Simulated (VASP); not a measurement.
Here is a VASP 6.6.1 calculation.

Contents of POSCAR:

```
RbTi
1.0
    3.9460370000      0.0000000000      0.0000000000
    0.0000000000      3.9460370000      0.0000000000
    0.0000000000      0.0000000000      3.9460370000
Ti Rb
1 1
Direct
    0.5000000000      0.5000000000      0.5000000000
    0.0000000000      0.0000000000      0.0000000000
```

File INCAR.step1:

```
ALGO = Normal
EDIFF = 1E-5
ENCUT = 550
GGA = PE
GGA_COMPAT = F
ISMEAR = -1
LASPH = T
LCHARG = F
LREAL = F
LWAVE = T
NBANDS = 18
NELM = 120
PREC = Accurate
SIGMA = 0.1
```

File INCAR.step2:

```
ALGO = Normal
EDIFF = 1E-6
ENCUT = 550
GGA_COMPAT = F
ISIF = 2
ISMEAR = -1
ISTART = 1
LASPH = T
LCHARG = F
LMIXTAU = T
LREAL = F
LWAVE = F
METAGGA = R2SCAN
NBANDS = 18
NELM = 120
PREC = Accurate
SIGMA = 0.1
```

File KPOINTS:

```
k-points
0
Gamma
  5 5 5
```

Potentials or basis: VASP PAW PBE potentials, release 64 (Ti_sv, Rb_sv).

Command:

```console
$ cat potpaw_PBE.64/Ti_sv/POTCAR potpaw_PBE.64/Rb_sv/POTCAR > POTCAR
$ cp INCAR.step1 INCAR
$ mpirun -np 1 vasp_std > vasp.out
$ cp INCAR.step2 INCAR
$ mpirun -np 1 vasp_std > vasp.out
```

**Question.** What does it give for the pressure?

**Answer.** 2.8 GPa.

**Question.** Estimate the band gap on the k mesh.

**Answer.** Zero (an odd number of electrons rules out a gap without spin polarisation).

Caveat: the PAW data sets were made with another functional, which shifts forces and pressure a little.

Time and hardware: the r2SCAN single point behind this (2 atoms in its input) took 53 s (wall time) on one MPI rank of Intel Xeon 8481C. The host was shared with other jobs.
